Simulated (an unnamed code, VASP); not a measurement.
One calculation of Ta, two programs

```
Ta
1.0
    -1.62767    1.62767    1.62767
     1.62767   -1.62767    1.62767
     1.62767    1.62767   -1.62767
Ta
1
Direct
  0.00000 0.00000 0.00000
```

Alike in both runs: task single point; functional LDA; k mesh 14 × 14 × 14; occupations gaussian, width 0.01 eV; no spin polarisation.

```csv
,VASP,unnamed code
version,VASP 6.6.1,unnamed code
potentials or method,"VASP PAW LDA potentials, release 64 (Ta_pv), cutoff 520 eV","plane waves (420 eV) with PAW, scalar-relativistic"
valence electrons in the cell,11,13
```

```csv
,VASP,unnamed code,unnamed code less VASP
pressure (GPa),0.9,-0.1,-0.96
```

LDA's correlation is that of Perdew and Zunger in VASP and of Perdew and Wang (1992) in the unnamed code. VASP's potentials hold 11 valence electrons a cell and the unnamed code's 13, so a difference there can come from the potentials and not from the codes.

Neither program's run includes spin-orbit coupling.

Cost of the runs:

|  | VASP | unnamed code |
| --- | --- | --- |
| wall time | not given | 0.75 s |
| run on | 1 core | 2 threads |
| processor | Intel Xeon 6975P-C | Arm Neoverse V1 |
| launch command | `mpirun -np 1 vasp_std > vasp.out` | `dft run input.yaml --threads 2 --pin off --max-ram 5120MiB --backend cpu --events-out ev --progress --plain --runs-dir out` |

Each time is that of a single run on a shared host, so it is rough. A run may also have computed things that aren't shown. The unnamed code was a development build. These times show the scale of the cost.
